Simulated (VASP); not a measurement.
# IrS (Fm-3m) in VASP: notebook

Runs on IrS. Level: PBEsol. Tasks: single point.

Program: VASP 6.6.1. These are calculated values, not measurements. Logs are shortened: lines on timing, memory, paths and dates and some standing lists are left out, and cuts for length are marked.

### 1 The cell of the first run

Symmetry: Fm-3m, No. 225, cubic system. The conventional cell has a = 4.706 Å, b = 4.706 Å, c = 4.706 Å, α = 90.00°, β = 90.00°, γ = 90.00°. Within 3.1 Å of Ir (site symmetry m-3m) lie 6 S at 2.35 Å. Within 3.1 Å of S (site symmetry m-3m) lie 6 Ir at 2.35 Å.

### 2 Single point, PBEsol

File INCAR:

```
SYSTEM = IrS
  ALGO = Normal
  EDIFF = 1E-6
  ENCUT = 500
  GGA = PS
  GGA_COMPAT = .FALSE.
  ISIF = 2
  ISMEAR = -1
  LASPH = .TRUE.
  LCHARG = .TRUE.
  LELF = .TRUE.
  LREAL = .FALSE.
  LVHAR = .TRUE.
  LWAVE = .FALSE.
  NBANDS = 14
  NELM = 120
  PREC = Accurate
  SIGMA = 0.05
```

File KPOINTS:

```
k-points
0
G
  9 9 9
  0 0 0
```

File POSCAR:

```
IrS
1.0
    0.0000000000      2.3531574611      2.3531574611
    2.3531574611      0.0000000000      2.3531574611
    2.3531574611      2.3531574611      0.0000000000
Ir S
1 1
Direct
    0.0000000000      0.0000000000      0.0000000000
    0.5000000000      0.5000000000      0.5000000000
```

Potentials or basis: VASP PAW PBE potentials, release 64 (Ir, S).

Launch:

```
$ cat potpaw_PBE.64/Ir/POTCAR potpaw_PBE.64/S/POTCAR > POTCAR
$ mpirun -np 1 vasp_std > vasp.out
```

OUTCAR:

```text
SYSTEM = IrS
   EDIFF = 1E-6
   ENCUT = 500
   GGA = PS
   ISIF = 2
   ISMEAR = -1
   LASPH = .TRUE.
   LREAL = .FALSE.
   NELM = 120
   PREC = Accurate

 ion  position               nearest neighbor table
   1  0.000  0.000  0.000-   2 2.35   2 2.35   2 2.35   2 2.35   2 2.35   2 2.35
   2  0.500  0.500  0.500-   1 2.35   1 2.35   1 2.35   1 2.35   1 2.35   1 2.35

  LATTYP: Found a face centered cubic cell.
 ALAT       =     4.7063149222

  Lattice vectors:

 A1 = (   0.0000000000,   2.3531574611,   2.3531574611)
 A2 = (   2.3531574611,   0.0000000000,   2.3531574611)
 A3 = (   2.3531574611,   2.3531574611,   0.0000000000)

Analysis of symmetry for initial positions (statically):
=====================================================================
 Subroutine PRICEL returns:
 Original cell was already a primitive cell.

 Routine SETGRP: Setting up the symmetry group for a
 face centered cubic supercell.

 Subroutine GETGRP returns: Found 48 space group operations
 (whereof 48 operations were pure point group operations)
 out of a pool of 48 trial point group operations.

The static configuration has the point symmetry O_h .

Analysis of symmetry for dynamics (positions and initial velocities):
=====================================================================
 Subroutine PRICEL returns:
 Original cell was already a primitive cell.

 Routine SETGRP: Setting up the symmetry group for a
 face centered cubic supercell.

 Subroutine GETGRP returns: Found 48 space group operations
 (whereof 48 operations were pure point group operations)
 out of a pool of 48 trial point group operations.

The dynamic configuration has the point symmetry O_h .

 Subroutine INISYM returns: Found 48 space group operations
 (whereof 48 operations are pure point group operations),
 and found     1 'primitive' translations

----------------------------------------------------------------------------------------

                                     Primitive cell

  volume of cell :      26.0605

  direct lattice vectors                    reciprocal lattice vectors
     0.000000000  2.353157461  2.353157461    -0.212480469  0.212480469  0.212480469
     2.353157461  0.000000000  2.353157461     0.212480469 -0.212480469  0.212480469
     2.353157461  2.353157461  0.000000000     0.212480469  0.212480469 -0.212480469

  length of vectors
     3.327867196  3.327867196  3.327867196     0.368026967  0.368026967  0.368026967

  position of ions in fractional coordinates (direct lattice)
     0.000000000  0.000000000  0.000000000
     0.500000000  0.500000000  0.500000000

  ion indices of the primitive-cell ions
   primitive index   ion index
                 1           1
                 2           2

----------------------------------------------------------------------------------------

 KPOINTS: k-points

Automatic generation of k-mesh.
 Grid dimensions read from file:
 generate k-points for:    9    9    9

 Generating k-lattice:

  Cartesian coordinates                     Fractional coordinates (reciprocal lattice)
    -0.023608941  0.023608941  0.023608941     0.111111111  0.000000000  0.000000000
     0.023608941 -0.023608941  0.023608941     0.000000000  0.111111111  0.000000000
     0.023608941  0.023608941 -0.023608941     0.000000000  0.000000000  0.111111111

  Length of vectors
     0.040891885  0.040891885  0.040891885

  Shift w.r.t. Gamma in fractional coordinates (k-lattice)
     0.000000000  0.000000000  0.000000000

 Subroutine IBZKPT returns following result:
 ===========================================

 Found     35 irreducible k-points:

 Following reciprocal coordinates:
            Coordinates               Weight
  0.000000  0.000000  0.000000      1.000000
  0.111111  0.000000  0.000000      8.000000
  0.222222  0.000000  0.000000      8.000000
  0.333333  0.000000  0.000000      8.000000
  0.444444  0.000000  0.000000      8.000000
  0.111111  0.111111  0.000000      6.000000
[... 16 lines left out ...]
 -0.333333  0.333333  0.000000     12.000000
  0.444444  0.444444  0.000000      6.000000
 [... further k-points ...]
   k-points           NKPTS =     35   k-points in BZ     NKDIM =     35   number of bands    NBANDS=     14
   number of dos      NEDOS =    301   number of ions     NIONS =      2
   total plane-waves  NPLWV =  13824
   dimension x,y,z NGX =    24 NGY =   24 NGZ =   24
   dimension x,y,z NGXF=    48 NGYF=   48 NGZF=   48
   ions per type =               1   1
   NGX,Y,Z   is equivalent  to a cutoff of  11.99, 11.99, 11.99 a.u.
   NGXF,Y,Z  is equivalent  to a cutoff of  23.98, 23.98, 23.98 a.u.
 SYSTEM =  IrS
   PREC   = accura    normal or accurate (medium, high low for compatibility)
   ISTART =      0    job   : 0-new  1-cont  2-samecut
   ICHARG =      2    charge: 1-file 2-atom 10-const
   ISPIN  =      1    spin polarized calculation?
   LNONCOLLINEAR =      F non collinear calculations
   LSORBIT =      F    spin-orbit coupling
   LASPH  =      T    aspherical Exc in radial PAW
   ENCUT  =  500.0 eV  36.75 Ry    6.06 a.u.   6.07  6.07  6.07*2*pi/ulx,y,z
   NELM   =    120;   NELMIN=  2; NELMDL= -5     # of ELM steps
   EDIFF  = 0.1E-05   stopping-criterion for ELM
   LREAL  =      F    real-space projection
   EDIFFG = 0.1E-04   stopping-criterion for IOM
   NSW    =      0    number of steps for IOM
   IBRION =     -1    ionic relax: 0-MD 1-quasi-New 2-CG
   NFREE  =      0    steps in history (QN), initial steepest desc. (CG)
   ISIF   =      2    stress and relaxation
   ISYM   =      2    0-nonsym 1-usesym 2-fastsym
   POTIM  = 0.5000    time-step for ionic-motion
   TEBEG  =    0.0;   TEEND  =   0.0 temperature during run
   PSTRESS=    0.0 pullay stress
   NELECT =      15.0000    total number of electrons
   NUPDOWN=      -1.0000    fix difference up-down
   EMIN   =  10.00;   EMAX   =-10.00  energy-range for DOS
   EFERMI =   0.00;   METHOD = LEGACY
   ISMEAR =    -1;   SIGMA  =   0.05  broadening in eV -4-tet -1-fermi 0-gaus
   EFERMI_NEDOS =   21; number of points for ismear=-14 and -15
   IALGO  =     38    algorithm
   IMIX   =      4    mixing-type and parameters
     AMIX     =   0.40;   BMIX     =  1.00
     AMIX_MAG =   1.60;   BMIX_MAG =  1.00
  volume/ion in A,a.u.               =      13.03        87.93
  Fermi-wavevector in a.u.,A,eV,Ry     =   1.361792  2.573415 25.231715  1.854479
  Thomas-Fermi vector in A             =   2.488338
   LORBIT       =      0    0 simple, 1 ext, 2 COOP (PROOUT), +10 PAW based schemes
   GGA     = PS    functional components
   LHFCALC =     F    Hartree Fock is set to
   AEXX    =    0.0000 exact exchange contribution
   IVDW    =     0    specifies the selected vdW correction
   LEPSILON=     F    determine dielectric tensor
   LRPA    =     F    only Hartree local field effects (RPA)
 non-spin polarized calculation
  energy-cutoff  :      500.00
  volume of cell :       26.06
 maximum number of plane-waves:       680
   NGX = 13   NGY = 13   NGZ = 13

 number of electron      14.9999998 magnetization

 Free energy of the ion-electron system (eV)
  ---------------------------------------------------
  ext. energy  EPLUGINS =         0.00000000
  ---------------------------------------------------
  free energy    TOTEN  =       -13.21292315 eV

  energy without entropy =      -13.20617626  energy(sigma->0) =      -13.20954970

 E-fermi :  11.1158     XC(G=0): -13.2576

 val. band max:       11.0448878302   @ k =  -0.4444   0.3333   0.1111
 cond. band min:      11.2436329608   @ k =  -0.3333   0.4444   0.1111
 fundamental gap:      0.1987451305
 Fermi energy:        11.1158109045

 k-point     1 :       0.0000    0.0000    0.0000
  band No.  band energies     occupation
      1      -6.5314      2.00000
      2       7.1440      2.00000
      3       7.1440      2.00000
      4       7.1440      2.00000
      5       7.3197      2.00000
      6       7.3197      2.00000
      7       8.5358      2.00000
      8       8.5358      2.00000
      9       8.5358      2.00000
     10      15.0290      0.00000
     11      20.9357      0.00000
     12      24.4949      0.00000
     13      24.4949      0.00000
     14      24.4950      0.00000

 k-point     2 :       0.1111    0.0000    0.0000
  band No.  band energies     occupation
      1      -6.3022      2.00000
      2       6.1682      2.00000
      3       6.1856      2.00000
      4       6.1856      2.00000
      5       7.3813      2.00000
      6       7.3813      2.00000
      7       8.7041      2.00000
      8       9.9411      2.00000
      9       9.9411      2.00000
     10      15.9382      0.00000
     11      20.9751      0.00000
     12      23.8204      0.00000
     13      23.8595      0.00000
     14      23.8595      0.00000

 k-point     3 :       0.2222    0.0000    0.0000
  band No.  band energies     occupation
      1      -5.6490      2.00000
      2       4.2856      2.00000
      3       4.9760      2.00000
      4       4.9761      2.00000
      5       7.9727      2.00000
      6       7.9727      2.00000
      7       9.0110      2.00000
      8      11.9990      0.00000
      9      11.9991      0.00000
     10      17.2808      0.00000
     11      20.1397      0.00000
     12      21.9579      0.00000
     13      21.9579      0.00000
     14      24.5009      0.00000
[... 324 lines left out ...]
 k-point    23 :      -0.3333    0.3333    0.0000
  band No.  band energies     occupation
      1      -3.9449      2.00000
      2       2.3651      2.00000
      3       3.7197      2.00000
      4       4.2456      2.00000
      5       8.5413      2.00000
      6       9.5235      2.00000
      7      10.6031      1.99993
      8      10.7659      1.99817
      9      13.2395      0.00000
     10      16.7095      0.00000
     11      19.9427      0.00000
     12      19.9720      0.00000
     13      22.7694      0.00000
     14      23.6019      0.00000

 k-point    24 :       0.4444    0.4444    0.0000
  band No.  band energies     occupation
      1      -4.5221      2.00000
      2       3.2879      2.00000
      3       5.3319      2.00000
      4       6.5587      2.00000
      5       6.5587      2.00000
      6       8.3299      2.00000
      7      10.3660      2.00000
      8      10.3660      2.00000
      9      11.3346      0.02486
     10      13.3219      0.00000
     11      22.2343      0.00000
     12      23.6732      0.00000
     13      24.7645      0.00000
     14      24.7645      0.00000

 [... further k-points ...]
[... 5 lines left out ...]
  --------------------------------------------------------------------------------------
  -------------------------------------------------------------------------------------
  Total        5.1992671      5.1992671      5.1992671      0.0000000      0.0000000     -0.0000000
  in kB      319.6463510    319.6463510    319.6463510      0.0000000      0.0000000     -0.0000000
  external PRESSURE =     319.6463510 kB  Pullay stress =       0.0000000 kB

 VOLUME and BASIS-vectors are now :
 -----------------------------------------------------------------------------
  energy-cutoff  :      500.00
  volume of cell :       26.06
      direct lattice vectors                 reciprocal lattice vectors
     0.000000000  2.353157461  2.353157461    -0.212480469  0.212480469  0.212480469
     2.353157461  0.000000000  2.353157461     0.212480469 -0.212480469  0.212480469
     2.353157461  2.353157461  0.000000000     0.212480469  0.212480469 -0.212480469

 POSITION                                       TOTAL-FORCE (eV/Angst)
 -----------------------------------------------------------------------------------
      0.00000      0.00000      0.00000        -0.000000      0.000000      0.000000
      2.35316      2.35316      2.35316         0.000000      0.000000      0.000000
 -----------------------------------------------------------------------------------
    total drift:                                0.000000     -0.000000     -0.000000

  FREE ENERGIE OF THE ION-ELECTRON SYSTEM (eV)
  ---------------------------------------------------
  free  energy   TOTEN  =       -13.2129231475 eV

  energy  without entropy=      -13.2061762609  energy(sigma->0) =      -13.20954970
```

It took 6.6 s on 1 thread of AMD EPYC 9R45 (Zen 5), shared host; peak memory 0.11 GiB.

Results:

- Free energy: -13.2129 eV
- Pressure: 32.0 GPa
- Band gap on the k mesh: zero (an odd number of electrons rules out a gap without spin polarisation)

Levels at points of the mesh, in eV from the Fermi level:
```tsv
k point	band 4	band 5	band 6	band 7	band 8	band 9	band 10	band 11	band 12	band 13
(0.00, 0.00, 0.00)	-3.97	-3.80	-3.80	-2.58	-2.58	-2.58	3.91	9.82	13.38	13.38
```

Caveat: the cell stands under pressure; the PAW data sets were made with another functional, which shifts forces and pressure a little; spin-orbit coupling is left out, which moves the levels of the heavy elements.

### 3 Single point, PBEsol

This run uses another cell than the first one, of 13.91 Å³/atom.

File INCAR:

```
PREC = Accurate
ENCUT = 500
EDIFF = 1E-6
ISMEAR = -1
SIGMA = 0.05
LREAL = F
LASPH = T
NELM = 120
ALGO = Normal
ISIF = 2
LWAVE = F
LCHARG = F
GGA = PS
NBANDS = 14
GGA_COMPAT = F
```

File KPOINTS:

```
regular mesh
0
Gamma
  9 9 9
```

File POSCAR:

```
IrS
1.0
    0.0000000000      2.4051093236      2.4051093236
    2.4051093236      0.0000000000      2.4051093236
    2.4051093236      2.4051093236      0.0000000000
Ir S
1 1
Direct
    0.0000000000      0.0000000000      0.0000000000
    0.5000000000      0.5000000000      0.5000000000
```

Potentials or basis: VASP PAW PBE potentials, release 64 (Ir, S).

Launch:

```
$ cat potpaw_PBE.64/Ir/POTCAR potpaw_PBE.64/S/POTCAR > POTCAR
$ mpirun -np 1 vasp_std > vasp.out
```

OUTCAR:

```text
PREC = Accurate
   ENCUT = 500
   EDIFF = 1E-6
   ISMEAR = -1
   LREAL = F
   LASPH = T
   NELM = 120
   ISIF = 2
   GGA = PS

 ion  position               nearest neighbor table
   1  0.000  0.000  0.000-   2 2.41   2 2.41   2 2.41   2 2.41   2 2.41   2 2.41
   2  0.500  0.500  0.500-   1 2.41   1 2.41   1 2.41   1 2.41   1 2.41   1 2.41

  LATTYP: Found a face centered cubic cell.
 ALAT       =     4.8102186472

  Lattice vectors:

 A1 = (   0.0000000000,   2.4051093236,   2.4051093236)
 A2 = (   2.4051093236,   0.0000000000,   2.4051093236)
 A3 = (   2.4051093236,   2.4051093236,   0.0000000000)

Analysis of symmetry for initial positions (statically):
=====================================================================
 Subroutine PRICEL returns:
 Original cell was already a primitive cell.

 Routine SETGRP: Setting up the symmetry group for a
 face centered cubic supercell.

 Subroutine GETGRP returns: Found 48 space group operations
 (whereof 48 operations were pure point group operations)
 out of a pool of 48 trial point group operations.

The static configuration has the point symmetry O_h .

[... 166 lines left out ...]

 k-point     1 :       0.0000    0.0000    0.0000
  band No.  band energies     occupation
      1      -6.9620      2.00000
      2       6.4960      2.00000
      3       6.4960      2.00000
      4       6.4960      2.00000
      5       6.6190      2.00000
      6       6.6190      2.00000
      7       7.5536      2.00000
      8       7.5536      2.00000
      9       7.5536      2.00000
     10      13.2922      0.00000
     11      20.0435      0.00000
     12      22.9783      0.00000
     13      22.9783      0.00000
     14      22.9783      0.00000
[... 377 lines left out ...]
      1      -5.1184      2.00000
      2       2.6724      2.00000
      3       4.8608      2.00000
      4       5.7177      2.00000
      5       5.7177      2.00000
      6       7.5238      2.00000
      7       9.3497      2.00000
      8       9.3497      2.00000
      9      10.2451      0.01685
     10      11.8184      0.00000
     11      20.7054      0.00000
     12      22.0511      0.00000
     13      23.4574      0.00000
     14      23.4574      0.00000

 [... further k-points ...]
[... 5 lines left out ...]
  --------------------------------------------------------------------------------------
  -------------------------------------------------------------------------------------
  Total        1.9723033      1.9723033      1.9723033     -0.0000000     -0.0000000      0.0000000
  in kB      113.5663918    113.5663918    113.5663918     -0.0000000     -0.0000000      0.0000000
  external PRESSURE =     113.5663918 kB  Pullay stress =       0.0000000 kB

 VOLUME and BASIS-vectors are now :
 -----------------------------------------------------------------------------
  energy-cutoff  :      500.00
  volume of cell :       27.82
      direct lattice vectors                 reciprocal lattice vectors
     0.000000000  2.405109324  2.405109324    -0.207890758  0.207890758  0.207890758
     2.405109324  0.000000000  2.405109324     0.207890758 -0.207890758  0.207890758
     2.405109324  2.405109324  0.000000000     0.207890758  0.207890758 -0.207890758

 POSITION                                       TOTAL-FORCE (eV/Angst)
 -----------------------------------------------------------------------------------
      0.00000      0.00000      0.00000         0.000000      0.000000      0.000000
      2.40511      2.40511      2.40511        -0.000000     -0.000000     -0.000000
 -----------------------------------------------------------------------------------
    total drift:                                0.000000      0.000000      0.000000

  FREE ENERGIE OF THE ION-ELECTRON SYSTEM (eV)
  ---------------------------------------------------
  free  energy   TOTEN  =       -13.4458462983 eV

  energy  without entropy=      -13.4372649717  energy(sigma->0) =      -13.44155563
```

OSZICAR:

```text
N       E                     dE             d eps       ncg     rms          rms(c)
DAV:   1     0.913192427796E+02    0.91319E+02   -0.64494E+03   996   0.941E+02
DAV:   2    -0.930318446324E+01   -0.10062E+03   -0.88462E+02  1028   0.242E+02
DAV:   3    -0.136839458405E+02   -0.43808E+01   -0.42781E+01  1304   0.548E+01
DAV:   4    -0.137529937207E+02   -0.69048E-01   -0.68879E-01  1094   0.713E+00
DAV:   5    -0.137544761089E+02   -0.14824E-02   -0.14823E-02  1312   0.106E+00    0.196E+01
DAV:   6    -0.134768293819E+02    0.27765E+00   -0.66922E-01  1280   0.106E+01    0.104E+01
DAV:   7    -0.134513476038E+02    0.25482E-01   -0.45728E-02  1236   0.267E+00    0.431E+00
DAV:   8    -0.134460548756E+02    0.52927E-02   -0.12522E-02  1256   0.113E+00    0.458E-01
DAV:   9    -0.134458553947E+02    0.19948E-03   -0.10672E-03  1106   0.232E-01    0.156E-01
DAV:  10    -0.134458566141E+02   -0.12194E-05   -0.16407E-04  1268   0.164E-01    0.340E-02
DAV:  11    -0.134458472695E+02    0.93446E-05   -0.19217E-05  1172   0.420E-02    0.135E-02
DAV:  12    -0.134458462983E+02    0.97120E-06   -0.14224E-06   682   0.114E-02
   1 F= -.13445846E+02 E0= -.13441556E+02  d E =-.858133E-02
```

stdout:

```text
POSCAR found type information on POSCAR IrS
 POSCAR found :  2 types and       2 ions
 scaLAPACK will be used
 -----------------------------------------------------------------------------
|                                                                             |
|                                                                             |
|     You enforced a specific xc type in the INCAR file but a different       |
|     I HOPE YOU KNOW WHAT YOU ARE DOING!                                     |
|                                                                             |
 -----------------------------------------------------------------------------

 LDA part: xc-table for (Slater+PW92), standard interpolation
 POSCAR, INCAR and KPOINTS ok, starting setup
 FFT: planning ... GRIDC
 FFT: planning ... GRID_SOFT
 FFT: planning ... GRID
 WAVECAR not read
 entering main loop
```

It took 9.6 s on 1 thread of AMD EPYC 9R45 (Zen 5), shared host; peak memory 0.13 GiB.

Results:

| Quantity | Value |
| --- | --- |
| Free energy | -13.4458 eV |
| Pressure | 11.4 GPa |
| Band gap on the k mesh | zero (an odd number of electrons rules out a gap without spin polarisation) |

Caveat: the cell stands under pressure; the PAW data sets were made with another functional, which shifts forces and pressure a little; spin-orbit coupling is left out, which moves the levels of the heavy elements.

(Continued in part 2 of 2.)

The gap in the log of VASP goes by the Fermi energy; the results here count the filled bands.